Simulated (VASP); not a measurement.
# Te2Mo in VASP: single point with LDA

Aim: the single point of Te2Mo with LDA.

All numbers are computed with VASP 6.6.1; they aren't measurements. Logs are shortened: lines on timing, memory, paths and dates and some standing lists are left out, and cuts for length are marked.

## Step 1: The cell of the first run

The cell holds a slab with vacuum, 3 atoms: a = 3.413 Å, b = 3.413 Å, c = 25.100 Å, α = 90.00°, β = 90.00°, γ = 120.00°.

## Step 2: Single point, LDA

The input, INCAR:

```
PREC     = Accurate       # precision mode
ENCUT    = 400            # plane-wave cutoff, eV
EDIFF    = 1E-6           # SCF threshold, eV
ISMEAR   = 0              # smearing method
SIGMA    = 0.04           # smearing width, eV
LREAL    = F              # projectors in reciprocal space
LASPH    = T              # aspherical terms in the spheres
NELM     = 120            # most SCF steps
ALGO     = Normal         # electronic algorithm
ISIF     = 2              # what is computed and relaxed
LWAVE    = F              # write WAVECAR
LCHARG   = F              # write CHGCAR
LDIPOL   = T            
IDIPOL   = 3            
DIPOL    = 0.5 0.5 0.368
GGA      = CA             # functional
NBANDS   = 20             # bands
GGA_COMPAT= F            
NELMDL   = -8
```

The input, KPOINTS:

```
regular mesh
0
Gamma
  12 12 1
```

The input, POSCAR:

```
Te2Mo
1.0
    3.4128129840      0.0000000000      0.0000000000
   -1.7064064920      2.9555827426      0.0000000000
    0.0000000000      0.0000000000     25.1000000000
Te Mo
2 1
Direct
    0.6666666667      0.3333333333      0.2959044493
    0.6666666667      0.3333333333      0.4407420051
    0.3333333333      0.6666666667      0.3682352650
```

Potentials or basis: VASP PAW LDA potentials, release 64 (Te, Mo_sv).

Started as:

```bash
$ cat potpaw_LDA.64/Te/POTCAR potpaw_LDA.64/Mo_sv/POTCAR > POTCAR
$ mpirun -np 1 vasp_std > vasp.out
```

OUTCAR:

```text
PREC = Accurate
   ENCUT = 400
   EDIFF = 1E-6
   ISMEAR = 0
   LREAL = F
   LASPH = T
   NELM = 120
   ISIF = 2
   GGA = CA
   NELMDL = -8

 ion  position               nearest neighbor table
   1  0.667  0.333  0.296-   3 2.68   3 2.68   3 2.68   2 3.64
   2  0.667  0.333  0.441-   3 2.68   3 2.68   3 2.68   1 3.64
   3  0.333  0.667  0.368-   1 2.68   1 2.68   1 2.68   2 2.68   2 2.68   2 2.68

  LATTYP: Found a hexagonal cell.
 ALAT       =     3.4128129840
 C/A-ratio  =     7.3546368107

  Lattice vectors:

 A1 = (   3.4128129840,   0.0000000000,   0.0000000000)
 A2 = (  -1.7064064920,   2.9555827426,   0.0000000000)
 A3 = (   0.0000000000,   0.0000000000,  25.1000000000)

Analysis of symmetry for initial positions (statically):
=====================================================================
 Subroutine PRICEL returns:
 Original cell was already a primitive cell.

 Routine SETGRP: Setting up the symmetry group for a
 hexagonal supercell.

 Subroutine GETGRP returns: Found  6 space group operations
 (whereof  6 operations were pure point group operations)
 out of a pool of 24 trial point group operations.

The static configuration has the point symmetry C_3v.

Analysis of symmetry for dynamics (positions and initial velocities):
=====================================================================
 Subroutine PRICEL returns:
 Original cell was already a primitive cell.

 Routine SETGRP: Setting up the symmetry group for a
 hexagonal supercell.

 Subroutine GETGRP returns: Found  6 space group operations
 (whereof  6 operations were pure point group operations)
 out of a pool of 24 trial point group operations.

The dynamic configuration has the point symmetry C_3v.

 Subroutine INISYM returns: Found  6 space group operations
 (whereof  6 operations are pure point group operations),
 and found     1 'primitive' translations

----------------------------------------------------------------------------------------

                                     Primitive cell

  volume of cell :     253.1800

  direct lattice vectors                    reciprocal lattice vectors
     3.412812984  0.000000000  0.000000000     0.293013419  0.169171376  0.000000000
    -1.706406492  2.955582743  0.000000000     0.000000000  0.338342752  0.000000000
     0.000000000  0.000000000 25.100000000     0.000000000  0.000000000  0.039840637

  length of vectors
     3.412812984  3.412812984 25.100000000     0.338342752  0.338342752  0.039840637

  position of ions in fractional coordinates (direct lattice)
     0.666666667  0.333333333  0.295904449
     0.666666667  0.333333333  0.440742005
     0.333333333  0.666666667  0.368235265

  ion indices of the primitive-cell ions
   primitive index   ion index
                 1           1
                 2           2
                 3           3

----------------------------------------------------------------------------------------

 KPOINTS: regular mesh

Automatic generation of k-mesh.
 Grid dimensions read from file:
 generate k-points for:   12   12    1

 Generating k-lattice:

  Cartesian coordinates                     Fractional coordinates (reciprocal lattice)
     0.024417785  0.014097615  0.000000000     0.083333333 -0.000000000  0.000000000
     0.000000000  0.028195229  0.000000000     0.000000000  0.083333333  0.000000000
     0.000000000  0.000000000  0.039840637     0.000000000  0.000000000  1.000000000

  Length of vectors
     0.028195229  0.028195229  0.039840637

  Shift w.r.t. Gamma in fractional coordinates (k-lattice)
     0.000000000  0.000000000  0.000000000

 Subroutine IBZKPT returns following result:
 ===========================================

 Found     19 irreducible k-points:

 Following reciprocal coordinates:
            Coordinates               Weight
  0.000000  0.000000  0.000000      1.000000
  0.083333 -0.000000  0.000000      6.000000
  0.166667  0.000000  0.000000      6.000000
  0.250000  0.000000  0.000000      6.000000
  0.333333 -0.000000  0.000000      6.000000
  0.416667  0.000000  0.000000      6.000000
[... 11 lines left out ...]
  0.333333  0.250000  0.000000     12.000000
  0.333333  0.333333  0.000000      2.000000
   k-points           NKPTS =     19   k-points in BZ     NKDIM =     19   number of bands    NBANDS=     20
   number of dos      NEDOS =    301   number of ions     NIONS =      3
   total plane-waves  NPLWV =  96768
   dimension x,y,z NGX =    24 NGY =   24 NGZ =  168
   dimension x,y,z NGXF=    48 NGYF=   48 NGZF=  336
   ions per type =               2   1
   NGX,Y,Z   is equivalent  to a cutoff of  11.69, 11.69, 11.13 a.u.
   NGXF,Y,Z  is equivalent  to a cutoff of  23.38, 23.38, 22.25 a.u.
 SYSTEM =  unknown system
   PREC   = accura    normal or accurate (medium, high low for compatibility)
   ISTART =      0    job   : 0-new  1-cont  2-samecut
   ICHARG =      2    charge: 1-file 2-atom 10-const
   ISPIN  =      1    spin polarized calculation?
   LNONCOLLINEAR =      F non collinear calculations
   LSORBIT =      F    spin-orbit coupling
   LASPH  =      T    aspherical Exc in radial PAW
   ENCUT  =  400.0 eV  29.40 Ry    5.42 a.u.   5.57  5.57 40.93*2*pi/ulx,y,z
   NELM   =    120;   NELMIN=  2; NELMDL= -8     # of ELM steps
   EDIFF  = 0.1E-05   stopping-criterion for ELM
   LREAL  =      F    real-space projection
   EDIFFG = 0.1E-04   stopping-criterion for IOM
   NSW    =      0    number of steps for IOM
   IBRION =     -1    ionic relax: 0-MD 1-quasi-New 2-CG
   NFREE  =      0    steps in history (QN), initial steepest desc. (CG)
   ISIF   =      2    stress and relaxation
   ISYM   =      2    0-nonsym 1-usesym 2-fastsym
   POTIM  = 0.5000    time-step for ionic-motion
   TEBEG  =    0.0;   TEEND  =   0.0 temperature during run
   PSTRESS=    0.0 pullay stress
   NELECT =      26.0000    total number of electrons
   NUPDOWN=      -1.0000    fix difference up-down
   EMIN   =  10.00;   EMAX   =-10.00  energy-range for DOS
   EFERMI =   0.00;   METHOD = LEGACY
   ISMEAR =     0;   SIGMA  =   0.04  broadening in eV -4-tet -1-fermi 0-gaus
   EFERMI_NEDOS =   21; number of points for ismear=-14 and -15
   IALGO  =     38    algorithm
   IMIX   =      4    mixing-type and parameters
     AMIX     =   0.40;   BMIX     =  1.00
     AMIX_MAG =   1.60;   BMIX_MAG =  1.00
  volume/ion in A,a.u.               =      84.39       569.51
  Fermi-wavevector in a.u.,A,eV,Ry     =   0.766637  1.448733  7.996573  0.587732
  Thomas-Fermi vector in A             =   1.867019
   LORBIT       =      0    0 simple, 1 ext, 2 COOP (PROOUT), +10 PAW based schemes
   GGA     = CA    functional components
   LHFCALC =     F    Hartree Fock is set to
   AEXX    =    0.0000 exact exchange contribution
   IVDW    =     0    specifies the selected vdW correction
   LEPSILON=     F    determine dielectric tensor
   LRPA    =     F    only Hartree local field effects (RPA)
 non-spin polarized calculation
 Gauss-broadening in eV      SIGMA  =   0.04
  energy-cutoff  :      400.00
  volume of cell :      253.18
 maximum number of plane-waves:      4689
 NGX is ok and might be reduce to    24
   NGX = 11   NGY = 11   NGZ = 81

 dipolmoment           0.000000      0.000000      0.000044 electrons x Angstroem

 number of electron      25.9999997 magnetization

 dipolmoment           0.000000      0.000000     -0.000351 electrons x Angstroem

 Free energy of the ion-electron system (eV)
  ---------------------------------------------------
  ext. energy  EPLUGINS =         0.00000000
  ---------------------------------------------------
  free energy    TOTEN  =       -20.44992629 eV

  energy without entropy =      -20.44992629  energy(sigma->0) =      -20.44992629

 E-fermi :  -0.9399     XC(G=0):  -3.5274

 val. band max:       -1.2625104670   @ k =   0.5000   0.0000   0.0000
 cond. band min:      -0.0074345800   @ k =   0.2500   0.1667   0.0000
 fundamental gap:      1.2550758870
 Fermi energy:        -0.9398751394

 k-point     1 :       0.0000    0.0000    0.0000
  band No.  band energies     occupation
      1     -61.4548      2.00000
      2     -35.8892      2.00000
      3     -35.6547      2.00000
      4     -35.6547      2.00000
      5     -14.3132      2.00000
      6     -13.3580      2.00000
[... 12 lines left out ...]
     19       3.3370      0.00000
     20       3.9622      0.00000

 k-point     2 :       0.0833   -0.0000    0.0000
  band No.  band energies     occupation
      1     -61.4538      2.00000
      2     -35.8861      2.00000
      3     -35.6672      2.00000
      4     -35.6576      2.00000
      5     -14.2034      2.00000
      6     -13.2806      2.00000
[... 12 lines left out ...]
     19       3.4651      0.00000
     20       4.0876      0.00000

 k-point     3 :       0.1667    0.0000    0.0000
  band No.  band energies     occupation
      1     -61.4509      2.00000
      2     -35.8784      2.00000
      3     -35.7014      2.00000
      4     -35.6654      2.00000
      5     -13.8827      2.00000
      6     -13.0547      2.00000
[... 12 lines left out ...]
     19       3.8342      0.00000
     20       4.4380      0.00000

 k-point     4 :       0.2500    0.0000    0.0000
  band No.  band energies     occupation
      1     -61.4470      2.00000
      2     -35.8679      2.00000
      3     -35.7477      2.00000
      4     -35.6762      2.00000
      5     -13.3813      2.00000
      6     -12.7035      2.00000
[... 314 lines left out ...]
 k-point    18 :       0.3333    0.2500    0.0000
  band No.  band energies     occupation
      1     -61.4377      2.00000
      2     -35.8428      2.00000
      3     -35.8077      2.00000
      4     -35.7507      2.00000
      5     -11.6660      2.00000
      6     -11.5324      2.00000
[... 12 lines left out ...]
     19       4.8696      0.00000
     20       5.8490      0.00000

 k-point    19 :       0.3333    0.3333    0.0000
  band No.  band energies     occupation
      1     -61.4372      2.00000
      2     -35.8413      2.00000
      3     -35.7942      2.00000
      4     -35.7720      2.00000
      5     -11.5403      2.00000
      6     -11.4438      2.00000
[... 12 lines left out ...]
     19       4.0824      0.00000
     20       6.0152      0.00000

------------------------ aborting loop because EDIFF is reached ----------------------------------------

 vacuum level on the upper side and lower side of the slab       (xc-potential included)        -0.011        -0.004

  FORCE on cell =-STRESS in cart. coord.  units (eV):
  Direction    XX          YY          ZZ          XY          YZ          ZX
  --------------------------------------------------------------------------------------
  -------------------------------------------------------------------------------------
  Total        1.2324816      1.2324816      0.0563013     -0.0000000      0.0000000      0.0000000
  in kB        7.7994092      7.7994092      0.3562870     -0.0000000      0.0000000      0.0000000
  external PRESSURE =       5.3183685 kB  Pullay stress =       0.0000000 kB

 VOLUME and BASIS-vectors are now :
 -----------------------------------------------------------------------------
  energy-cutoff  :      400.00
  volume of cell :      253.18
      direct lattice vectors                 reciprocal lattice vectors
     3.412812984  0.000000000  0.000000000     0.293013419  0.169171376  0.000000000
    -1.706406492  2.955582743  0.000000000     0.000000000  0.338342752  0.000000000
     0.000000000  0.000000000 25.100000000     0.000000000  0.000000000  0.039840637

 POSITION                                       TOTAL-FORCE (eV/Angst)
 -----------------------------------------------------------------------------------
      1.70641      0.98519      7.42720         0.000000      0.000000     -0.065677
      1.70641      0.98519     11.06262         0.000000      0.000000      0.013946
     -0.00000      1.97039      9.24271        -0.000000     -0.000000      0.051731
 -----------------------------------------------------------------------------------
    total drift:                                0.000000     -0.000000     -0.000286

  FREE ENERGIE OF THE ION-ELECTRON SYSTEM (eV)
  ---------------------------------------------------
  free  energy   TOTEN  =       -20.4499262904 eV

  energy  without entropy=      -20.4499262904  energy(sigma->0) =      -20.44992629

 vacuum level on the upper side and lower side of the slab         3.820         3.827
```

Wall time 78 s (1 thread of Intel Xeon (Emerald Rapids), shared host); peak memory 0.27 GiB.

What came out:

- Free energy: -20.4499 eV
- Largest force: 0.066 eV/Å
- Band gap on the k mesh: 1.26 eV (least direct gap 1.39 eV)

Forces on the atoms (eV/Å):
```
Te   0.000  0.000 -0.066
Te   0.000  0.000  0.014
Mo   0.000  0.000  0.052
```

Caveat: spin-orbit coupling is left out, which moves the levels of the heavy elements.
